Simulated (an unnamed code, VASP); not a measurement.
## GeSb4Te4: VASP beside the unnamed code

```
CELL_PARAMETERS angstrom
-4.32998 0.00000 0.00000
-2.16499 -3.74988 0.00000
-3.78852 -2.18730 17.64861
ATOMIC_POSITIONS crystal
Ge 0.63891 0.63891 0.61905
Sb 0.23817 0.23817 0.16315
Sb 0.62295 0.62295 0.07495
Sb 0.42762 0.42762 0.40982
Sb 0.85020 0.85020 0.82828
Te 0.02794 0.02794 0.52357
Te 0.24988 0.24988 0.71453
Te 0.81742 0.81742 0.31302
Te 0.46040 0.46040 0.92508
```

Alike in both runs: task single point; functional PBE; k mesh 9 × 9 × 2; occupations gaussian, width 0.03 eV; no spin polarisation.

|  | VASP | unnamed code |
| --- | --- | --- |
| version | VASP 6.6.1 | unnamed code |
| potentials or method | VASP PAW PBE potentials, release 64 (Ge_d, Sb, Te) | scalar-relativistic, plane waves, PAW |
| plane-wave cutoff (eV) | 520 | 420 |
| valence electrons in the cell | 58 | 138 |

VASP gave:

| Property | Result |
| --- | --- |
| gap on the k mesh at the Fermi level (eV) | 0.06 |
| least direct gap on the mesh (eV) | 0.14 |
| pressure (GPa) | 0.4 |
| traceless stress, the component that is largest in VASP (GPa) | 0.81 |
| rms of the force components (eV/Å) | 0.122 |

Task: Estimate the unnamed code's values.

Result: gap on the k mesh at the Fermi level (eV): 0.07; least direct gap on the mesh (eV): 0.14; pressure (GPa): 0.4; traceless stress, the component that is largest in VASP (GPa): 0.81; rms of the force components (eV/Å): 0.124.

Atom by atom the forces differ by 0.017 eV/Å (rms over components). The functional is the same, so the differences come from potentials, cutoffs and numerics. VASP's potentials hold 58 valence electrons a cell and the unnamed code's 138, so a difference there can come from the potentials and not from the codes.

Neither program's run includes spin-orbit coupling.

How long it took:

- unnamed code: 19 s of wall time on 2 threads of an AMD EPYC 9R45 (Zen 5), started by `dft run input.yaml --threads 2 --pin off --max-ram 5120MiB --backend cpu --events-out ev --progress --plain --runs-dir out`.

Each time is that of a single run on a host shared with other jobs, which can slow it. A time includes anything else that the run computed. The unnamed code was a development build.
